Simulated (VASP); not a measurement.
# W3Br: relaxation of cell and atoms with PBE

Crystal: W3Br.

```
CELL_PARAMETERS angstrom
3.28400 0.00000 0.00000
0.00000 3.15382 0.00000
-1.08792 0.00000 15.93695
ATOMIC_POSITIONS crystal
W 0.82997 0.25000 0.24180
W 0.29933 0.75000 0.14928
W 0.17003 0.75000 0.75820
W 0.23428 0.75000 0.95257
W 0.76572 0.25000 0.04743
W 0.70067 0.25000 0.85072
Br 0.87212 0.75000 0.36975
Br 0.12788 0.25000 0.63025
```

```json
{"Program": "VASP 6.6.1", "Task": "relaxation of cell and atoms", "Functional": "PBE", "Potentials or basis": "VASP PAW PBE potentials, release 64 (W_sv, Br)", "Cutoff": "500 eV", "k mesh": "10 × 10 × 2", "Occupations": "gaussian, width 0.1 eV", "Spin": "no spin polarisation", "Dipole correction": "no", "Further INCAR settings": "ALGO = Normal; EDIFF = 1e-07; IBRION = 2; EDIFFG = -0.01; NSW = 100; ISIF = 3"}
```

```json
{
 "Energy gained by relaxing": "0.8 meV/atom",
 "Ionic steps": "7",
 "Pressure after relaxing": "0.0 GPa",
 "Largest force after relaxing": "0.009 eV/Å",
 "Band gap on the k mesh": "zero (bands 49 and 50 overlap by 1.64 eV)"
}
```

Forces on the atoms (eV/Å):
```
W    0.000  0.000  0.005
W    0.000  0.000  0.009
W    0.000  0.000 -0.005
W    0.000  0.000 -0.003
W    0.000  0.000  0.003
W    0.000  0.000 -0.009
Br  -0.001  0.000  0.000
Br   0.001  0.000  0.000
```

Step by step:
```
step  energy change (eV)  largest force (eV/Å)  pressure (GPa)  volume (Å³)
   1              0.0000                0.1509            0.33       165.06
   2             -0.0024                0.1023           -1.09       166.08
   3             -0.0041                0.0869           -0.54       165.68
   4             -0.0054                0.0898            0.41       164.65
   5             -0.0062                0.0708            0.04       165.04
   6             -0.0065                0.0179           -0.01       165.05
   7             -0.0065                0.0087            0.00       165.05
```

Final structure:
```xyz
8
Lattice="3.2664 0.0000 0.0003 0.0000 3.1589 0.0000 -1.0807 0.0000 15.9961" Properties=species:S:1:pos:R:3 pbc="T T T"
W     2.4497    0.7897    3.8738
W     0.8165    2.3691    2.3779
W    -0.2640    2.3691   12.1226
W    -0.2640    2.3691   15.2295
W     2.4497    0.7897    0.7669
W     1.3692    0.7897   13.6185
Br    2.4490    2.3691    5.9171
Br   -0.2633    0.7897   10.0793
```

Levels at points of the mesh, in eV from the Fermi level:
```
           k point  band 47  band 48  band 49  band 50  band 51  band 52
(0.00, 0.00, 0.00)    -0.61    -0.42    -0.40     0.10     0.20     0.52
(0.50, 0.00, 0.00)    -0.41    -0.40     0.11     0.13     0.51     0.57
(0.00, 0.50, 0.00)    -0.43    -0.43     0.37     0.37     1.09     1.09
(0.50, 0.50, 0.00)    -0.53    -0.53     1.21     1.21     1.98     1.98
(0.00, 0.00, 0.50)    -0.61    -0.42    -0.40     0.11     0.20     0.53
(0.50, 0.00, 0.50)    -0.41    -0.40     0.10     0.12     0.50     0.56
(0.00, 0.50, 0.50)    -0.43    -0.43     0.38     0.38     1.08     1.08
(0.50, 0.50, 0.50)    -0.52    -0.52     1.20     1.20     1.98     1.98
```

It took 41 min on 1 thread of Oxide Virtual Turin-like Processor, with other jobs on the host, peak memory 0.57 GiB.

Caveat: spin-orbit coupling is left out, which moves the levels of the heavy elements; this functional lacks dispersion, which binds layers or chains, so the pressure and a relaxed spacing across them are unreliable.
